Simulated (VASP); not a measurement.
**Y3AlN4: single point with PBE**

The system is Y3AlN4.

```
Al Y N
1.0
     5.14242    0.00000    0.00290
     0.00000    3.73176    0.00000
     0.00308    0.00000    6.61142
Al Y N
1 3 4
Cartesian
  0.0406 0.0000 4.3494
  0.1792 1.8659 1.0953
  2.7705 1.8659 5.4541
  2.7511 0.0000 2.3126
  3.3085 0.0000 4.4286
  2.9912 1.8659 1.0972
  0.4253 1.8659 5.3071
  0.4020 0.0000 2.4086
```

```yaml
Program: VASP 6.6.1
Task: single point
Functional: PBE
Potentials_or_basis: VASP PAW PBE potentials, release 64 (Al, Y_sv, N)
Cutoff: 600 eV
k_mesh: 4 × 6 × 4
Occupations: fermi-dirac, width 0.02 eV
Spin: no spin polarisation
```

```
Pressure               : -0.2 GPa
Largest force          : 0.011 eV/Å
Band gap on the k mesh : 1.82 eV (least direct gap 1.82 eV)
```

Forces on the atoms (eV/Å):
```
Al   0.008  0.000 -0.004
Y   -0.002  0.000  0.000
Y   -0.005  0.000  0.002
Y   -0.001  0.000 -0.003
N   -0.011  0.000  0.003
N    0.002  0.000 -0.001
N    0.004  0.000 -0.003
N    0.005  0.000  0.007
```

Levels at points of the mesh, in eV from the valence-band top:
| k point | band 24 | band 25 | band 26 | band 27 | band 28 | band 29 | band 30 | band 31 | band 32 | band 33 |
| --- | --- | --- | --- | --- | --- | --- | --- | --- | --- | --- |
| (0.00, 0.00, 0.00) | -1.15 | -1.09 | -0.55 | -0.50 | -0.01 | 1.82 | 3.02 | 3.50 | 3.62 | 4.28 |
| (0.50, 0.00, 0.00) | -1.57 | -1.35 | -1.19 | -0.79 | -0.43 | 2.80 | 3.71 | 4.45 | 4.87 | 5.33 |
| (0.00, 0.50, 0.00) | -0.96 | -0.80 | -0.68 | -0.67 | -0.23 | 2.53 | 2.60 | 3.22 | 3.64 | 4.57 |
| (0.50, 0.50, 0.00) | -1.10 | -1.00 | -0.95 | -0.70 | -0.44 | 3.29 | 3.40 | 3.79 | 4.64 | 4.67 |
| (0.00, 0.00, 0.50) | -1.18 | -1.11 | -0.74 | -0.57 | -0.05 | 2.86 | 3.21 | 3.39 | 3.55 | 4.37 |
| (0.50, 0.00, 0.50) | -1.40 | -1.20 | -1.17 | -0.85 | -0.77 | 3.33 | 4.13 | 4.45 | 5.19 | 5.33 |
| (0.00, 0.50, 0.50) | -0.80 | -0.76 | -0.56 | -0.35 | 0.00 | 2.66 | 2.88 | 3.18 | 3.72 | 4.72 |
| (0.50, 0.50, 0.50) | -0.97 | -0.75 | -0.63 | -0.36 | -0.30 | 2.93 | 3.77 | 3.85 | 5.01 | 5.12 |

Run time: 7.2 min on 1 thread of AMD EPYC 9755 128-Core Processor, with other jobs on the host, peak memory 0.34 GiB.

A k mesh can miss the band edges.
